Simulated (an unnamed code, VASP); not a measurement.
Two plane-wave programs on BaNaMg6

File INCAR:

```
ALGO = Fast
EDIFF = 1E-7
ENCUT = 520
GGA = PE
ISIF = 2
ISMEAR = -1
LASPH = True
LCHARG = True
LELF = True
LREAL = False
LVHAR = True
LWAVE = False
NBANDS = 24
NELM = 100
PREC = Accurate
SIGMA = 0.05
```

KPOINTS

```
k-points
0
Gamma
  5 5 5
```

File POSCAR:

```
BaNaMg6
1.0
    5.3861500000      0.0000000000      0.0000000000
    0.0000000000      3.3405565000      6.4349645000
    0.0000000000     -3.3405565000      6.4349645000
Ba Mg Na
1 6 1
Direct
    0.5000000000      0.6777020000      0.6777020000
    0.0000000000      0.8491800000      0.8491800000
    0.0000000000      0.3324470000      0.3324470000
    0.0000000000      0.3033160000      0.8197440000
    0.0000000000      0.8197440000      0.3033160000
    0.5000000000      0.1710630000      0.6778290000
    0.5000000000      0.6778290000      0.1710630000
    0.5000000000      0.1687150000      0.1687150000
```

The input input.yaml:

```yaml
crystal:
  lattice:
    - [5.38615, 0.0, 0.0]
    - [0.0, 3.3405565, 6.4349645]
    - [0.0, -3.3405565, 6.4349645]
  atoms:
    - { symbol: Ba, position: [0.5, 0.677702, 0.677702] }
    - { symbol: Mg, position: [0.0, 0.84918, 0.84918] }
    - { symbol: Mg, position: [0.0, 0.332447, 0.332447] }
    - { symbol: Mg, position: [0.0, 0.303316, 0.819744] }
    - { symbol: Mg, position: [0.0, 0.819744, 0.303316] }
    - { symbol: Mg, position: [0.5, 0.171063, 0.677829] }
    - { symbol: Mg, position: [0.5, 0.677829, 0.171063] }
    - { symbol: Na, position: [0.5, 0.168715, 0.168715] }
hamiltonian:
  xc: pbe
  pseudopotentials: { kind: paw }
kpoints:
  mp_grid: { grid: [5, 5, 5] }
scf:
  occupations: { method: fermi_dirac, width: 0.05 }
output:
  forces: true
  stress: true
  eigenvalues: true
```

Alike in both runs: task single point; functional PBE; k mesh 5 × 5 × 5; occupations fermi-dirac, width 0.05 eV; no spin polarisation.

|  | VASP | unnamed code |
| --- | --- | --- |
| version | VASP 6.6.1 | unnamed code |
| potentials or method | VASP PAW PBE potentials, release 64 (Ba_sv, Mg, Na_pv) | unnamed-code PAW |
| plane-wave cutoff (eV) | 520 | 420 |
| valence electrons in the cell | 29 | 79 |

The unnamed code gave:

* gap on the k mesh at the Fermi level (eV): none
* pressure (GPa): 0.1
* traceless stress, the component that is largest in VASP (GPa): 0.10
* rms of the force components (eV/Å): 0.033

Task: Estimate VASP's values.

Result: gap on the k mesh at the Fermi level (eV): none; pressure (GPa): 0.1; traceless stress, the component that is largest in VASP (GPa): 0.10; rms of the force components (eV/Å): 0.036.

Atom by atom the forces differ by 0.004 eV/Å (rms over components). A gap of «none» marks a metal or a gap that the smearing closes. VASP's potentials hold 29 valence electrons a cell and the unnamed code's 79, so a difference there can come from the potentials and not from the codes.

Spin-orbit coupling is off throughout.

How long it took:

- unnamed code: 6.7 s of wall time on 4 threads of an Arm Neoverse V1, started by `dft run input.yaml --threads 4 --pin off --max-ram 10240MiB --backend cpu --events-out ev --progress --plain --runs-dir out`.

Each time is that of a single run on a shared host, so it is rough. A time includes anything else that the run computed. The unnamed code was a development build.
